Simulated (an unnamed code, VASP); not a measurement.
**Two plane-wave programs on Li2ScAgC6N6**

File INCAR:

```
PREC = Accurate ; ENCUT = 600
EDIFF = 1E-6 ; ISMEAR = 0
SIGMA = 0.1 ; LREAL = Auto
LASPH = True ; NELM = 60
ALGO = Normal ; ISIF = 3
LWAVE = False ; LCHARG = False
GGA = PE ; IBRION = 2
NSW = 90 ; EDIFFG = -0.04
```

The input KPOINTS:

```
regular mesh
0
Gamma
  4 4 4
```

File POSCAR:

```
Li2ScAgC6N6
1.0
    0.0000000000      5.3120000000      5.3120000000
    5.3120000000      0.0000000000      5.3120000000
    5.3120000000      5.3120000000      0.0000000000
Li Sc Ag C N
2 1 1 6 6
Direct
    0.2500000000      0.2500000000      0.2500000000
    0.7500000000      0.7500000000      0.7500000000
    0.0000000000      0.0000000000      0.0000000000
    0.5000000000      0.5000000000      0.5000000000
    0.8096762000      0.1903238000      0.1903238000
    0.1903238000      0.8096762000      0.1903238000
    0.1903238000      0.1903238000      0.8096762000
    0.1903238000      0.8096762000      0.8096762000
    0.8096762000      0.1903238000      0.8096762000
    0.8096762000      0.8096762000      0.1903238000
    0.6995481900      0.3004518100      0.3004518100
    0.3004518100      0.6995481900      0.3004518100
    0.3004518100      0.3004518100      0.6995481900
    0.3004518100      0.6995481900      0.6995481900
    0.6995481900      0.3004518100      0.6995481900
    0.6995481900      0.6995481900      0.3004518100
```

Input for the unnamed code:

```yaml
crystal:
  lattice:
    - [0.0, 5.312, 5.312]
    - [5.312, 0.0, 5.312]
    - [5.312, 5.312, 0.0]
  atoms:
    - { symbol: Li, position: [0.25, 0.25, 0.25] }
    - { symbol: Li, position: [0.75, 0.75, 0.75] }
    - { symbol: Sc, position: [0.0, 0.0, 0.0] }
    - { symbol: Ag, position: [0.5, 0.5, 0.5] }
    - { symbol: C, position: [0.8096762, 0.1903238, 0.1903238] }
    - { symbol: C, position: [0.1903238, 0.8096762, 0.1903238] }
    - { symbol: C, position: [0.1903238, 0.1903238, 0.8096762] }
    - { symbol: C, position: [0.1903238, 0.8096762, 0.8096762] }
    - { symbol: C, position: [0.8096762, 0.1903238, 0.8096762] }
    - { symbol: C, position: [0.8096762, 0.8096762, 0.1903238] }
    - { symbol: "N", position: [0.69954819, 0.30045181, 0.30045181] }
    - { symbol: "N", position: [0.30045181, 0.69954819, 0.30045181] }
    - { symbol: "N", position: [0.30045181, 0.30045181, 0.69954819] }
    - { symbol: "N", position: [0.30045181, 0.69954819, 0.69954819] }
    - { symbol: "N", position: [0.69954819, 0.30045181, 0.69954819] }
    - { symbol: "N", position: [0.69954819, 0.69954819, 0.30045181] }
basis:
  ecutwfc: 420
kpoints:
  mp_grid: { grid: [4, 4, 4] }
hamiltonian:
  xc: pbe
scf:
  occupations: { method: gaussian, width: 0.1 }
  lower_state_search: "off"
output:
  forces: true
  stress: true
  eigenvalues: true
relax:
  adjacent_minimum: "off"
  f_tol: 0.04
  max_steps: 70
  cell: { stress_tol: 0.4 }
```

Alike in both runs: task relaxation of cell and atoms; functional PBE; k mesh 4 × 4 × 4; occupations gaussian, width 0.1 eV; no spin polarisation.

```csv
,VASP,unnamed code
version,VASP 6.6.1,unnamed code
potentials or method,"VASP PAW PBE potentials, release 64 (Li_sv, Sc_sv, Ag, C, N)","scalar-relativistic, plane waves, PAW"
plane-wave cutoff (eV),600,420
valence electrons in the cell,82,90
```

VASP gave:

* gap on the k mesh at the Fermi level, each at its own relaxed structure (eV): 1.38
* relaxed volume (Å³/atom): 25.78
* relaxed length of the cell vector where the two differ most in proportion (Å): 8.355

Question: Which values does the unnamed code return?

Answer: gap on the k mesh at the Fermi level, each at its own relaxed structure (eV): 1.45; relaxed volume (Å³/atom): 25.87; relaxed length of the cell vector where the two differ most in proportion (Å): 8.366.

VASP's potentials hold 82 valence electrons a cell and the unnamed code's 90, so a difference there can come from the potentials and not from the codes.

Noted on VASP's run: the cutoff is under 1.25 times that of the potentials, so the pressure is a little rough; the standard files for N, O and F lose accuracy on very short bonds; the volume moved by over 15 %.

Cost of the runs:

- unnamed code: 43 s of wall time on 1 thread of an AMD EPYC 9R45 (Zen 5), started by `dft run input.yaml --threads 1 --pin off --max-ram 2560MiB --backend cpu --events-out ev --progress --plain --runs-dir out`.

Each run was timed once on a host shared with other jobs, which can slow it. The unnamed code's time covers its whole relaxation, of 8 steps. The unnamed code was a development build. These times show the scale of the cost.
